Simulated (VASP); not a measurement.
A run of VASP 6.6.1 is set up as follows.

The input INCAR:

```
SYSTEM = MnO2
ALGO     = Normal         ! electronic algorithm
EDIFF    = 1E-6           ! SCF threshold, eV
ENCUT    = 700            ! plane-wave cutoff, eV
GGA      = PS             ! functional
GGA_COMPAT= .False.      
ISIF     = 2              ! what is computed and relaxed
ISMEAR   = -1             ! smearing method
ISPIN    = 2              ! spin polarisation
LASPH    = .True.         ! aspherical terms in the spheres
LCHARG   = .True.         ! write CHGCAR
LELF     = .True.         ! ELF
LMAXMIX  = 4              ! l up to which the mixer works
LORBIT   = 11             ! projections on sites
LREAL    = .False.        ! projectors in reciprocal space
LVHAR    = .True.       
LWAVE    = .False.        ! write WAVECAR
MAGMOM   = 4 0 0          ! initial moments
NBANDS   = 24             ! bands
NELM     = 200            ! most SCF steps
PREC     = Accurate       ! precision mode
SIGMA    = 0.05           ! smearing width, eV
```

KPOINTS

```
k-points
0
Gamma
  11 11 6
  0 0 0
```

Contents of POSCAR:

```
MnO2
1.0
    2.8374059371      0.0000000000      0.0000000000
   -1.4187029685      2.4572656224      0.0000000000
    0.0000000000      0.0000000000      4.5704914233
Mn O
1 2
Direct
    0.0000000000      0.0000000000      0.5000000000
    0.3333333333      0.6666666667      0.7062925700
    0.6666666667      0.3333333333      0.2937074300
```

Potentials or basis: VASP PAW PBE potentials, release 64 (Mn_sv, O).

Command:

```console
$ cat potpaw_PBE.64/Mn_sv/POTCAR potpaw_PBE.64/O/POTCAR > POTCAR
$ mpirun -np 1 vasp_std > vasp.out
```

Question: What does it give for the band gap on the k mesh?

Answer: 0.64 eV (least direct gap 0.69 eV).

Question: What does it give for the largest force?

Answer: 0.120 eV/Å.

Question: Estimate the net moment.

Answer: 3.00 μB per cell.

Forces on the atoms (eV/Å):
```
Mn   0.000  0.000  0.000
O    0.000  0.000  0.120
O    0.000  0.000 -0.120
```

Caveat: the PAW data sets were made with another functional, which shifts forces and pressure a little; a cell with one magnetic atom can't hold antiferromagnetic order, which such compounds often take. A k mesh can miss the band edges.

The PBEsol single point behind this (3 atoms in its input) took 4 min of wall time on one MPI rank of AMD EPYC 7R43 (Zen 3). The host was shared, so the time is rough.
